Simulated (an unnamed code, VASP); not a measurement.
## Bi2Se3: VASP beside the unnamed code

File INCAR:

```
SYSTEM = Bi2Se3
  ALGO = Normal
  EDIFF = 1E-6
  ENCUT = 520
  GGA = PE
  ISIF = 2
  ISMEAR = 0
  IVDW = 12
  LASPH = .True.
  LCHARG = .False.
  LREAL = .False.
  LWAVE = .False.
  NBANDS = 32
  NELM = 80
  PREC = Accurate
  SIGMA = 0.01
```

The input KPOINTS:

```
k-points
0
Gamma
  5 5 5
  0 0 0
```

The input POSCAR:

```
Bi2Se3
1.0
    2.0886206111      1.2058656694      9.6242239599
   -2.0886206111      1.2058656694      9.6242239599
    0.0000000000     -2.4117313489      9.6242239599
Bi Se
2 3
Direct
    0.4008000000      0.4008000000      0.4008000000
    0.5992000000      0.5992000000      0.5992000000
    0.0000000000      0.0000000000      0.0000000000
    0.2117000000      0.2117000000      0.2117000000
    0.7883000000      0.7883000000      0.7883000000
```

Input for the unnamed code:

```yaml
crystal:
  lattice:
    - [2.0886206111071512, 1.2058656694096987, 9.624223959896723]
    - [-2.0886206111071512, 1.2058656694096987, 9.624223959896723]
    - [0.0, -2.4117313489020464, 9.624223959896723]
  atoms:
    - { symbol: Bi, position: [0.4008, 0.4008, 0.4008] }
    - { symbol: Bi, position: [0.5992, 0.5992, 0.5992] }
    - { symbol: Se, position: [0.0, 0.0, 0.0] }
    - { symbol: Se, position: [0.2117, 0.2117, 0.2117] }
    - { symbol: Se, position: [0.7883, 0.7883, 0.7883] }
kpoints:
  mp_grid:
    grid: [5, 5, 5]
hamiltonian:
  xc: pbe
  dispersion: d3bj
  pseudopotentials:
    kind: nc
scf:
  convergence:
    dr2_threshold: 1.0e-06
  occupations:
    method: fixed
  eigensolver:
    kind: auto
    full_accuracy: true
output:
  stress: true
```

Alike in both runs: task single point; functional PBE; dispersion D3(BJ); k mesh 5 × 5 × 5; no spin polarisation.

|  | VASP | unnamed code |
| --- | --- | --- |
| version | VASP 6.6.1 | unnamed code |
| potentials or method | VASP PAW PBE potentials, release 64 (Bi_d, Se), cutoff 520 eV | plane waves |
| occupations | gaussian, width 0.01 eV | fixed |
| valence electrons in the cell | 48 | 78 |

|  | VASP | unnamed code | unnamed code less VASP |
| --- | --- | --- | --- |
| pressure (GPa) | -1.3 | -1.3 | -0.01 |

VASP's potentials hold 48 valence electrons a cell and the unnamed code's 78, so a difference there can come from the potentials and not from the codes. The unnamed code's warnings: stress scf threshold loose.

Spin-orbit coupling is off throughout.
